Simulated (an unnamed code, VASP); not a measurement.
**YbN: VASP beside the unnamed code**

```
CELL_PARAMETERS angstrom
2.90967 0.00000 0.00000
0.00000 2.90967 0.00000
0.00000 0.00000 2.90967
ATOMIC_POSITIONS crystal
Yb 0.00000 0.00000 0.00000
N 0.50000 0.50000 0.50000
```

Alike in both runs: task single point; functional PBEsol; k mesh 6 × 6 × 6; occupations gaussian, width 0.05 eV; collinear spin; Hubbard terms Yb f U = 6.0 eV.

|  | VASP | unnamed code |
| --- | --- | --- |
| version | VASP 6.6.1 | unnamed code |
| potentials or method | VASP PAW PBE potentials, release 64 (Yb, N) | unnamed-code PAW |
| plane-wave cutoff (eV) | 520 | 420 |
| valence electrons in the cell | 29 | 29 |

|  | VASP | unnamed code | unnamed code less VASP |
| --- | --- | --- | --- |
| gap on the k mesh at the Fermi level (eV) | none | none | - |
| pressure (GPa) | -2.4 | 3.9 | +6.30 |
| net moment per atom (μB) | 0.48 | 0.42 | -0.062 |
| size of the moment on the site where the two differ most (μB) | 0.67 | 0.51 | -0.154 |

VASP's potentials were made for PBE, not for PBEsol. Site moments also hang on the region over which each program counts them. The programs project onto different local orbitals, so the same U acts differently, and such runs can settle in different states. A gap of «none» marks a metal or a gap that the smearing closes.

Neither program's run includes spin-orbit coupling. Noted on the unnamed code's run: the magnetic or orbital state may not be the lowest.

How long it took:

- unnamed code: 11 s of wall time on 2 threads of an Intel Xeon 6975P-C (Granite Rapids), started by `dft run input.yaml --threads 2 --pin off --max-ram 5632MiB --backend cpu --events-out ev --progress --plain --runs-dir out`.

Each run was timed once on a shared host, so it is rough. A time includes anything else that the run computed. The unnamed code was a development build. These times show the scale of the cost.
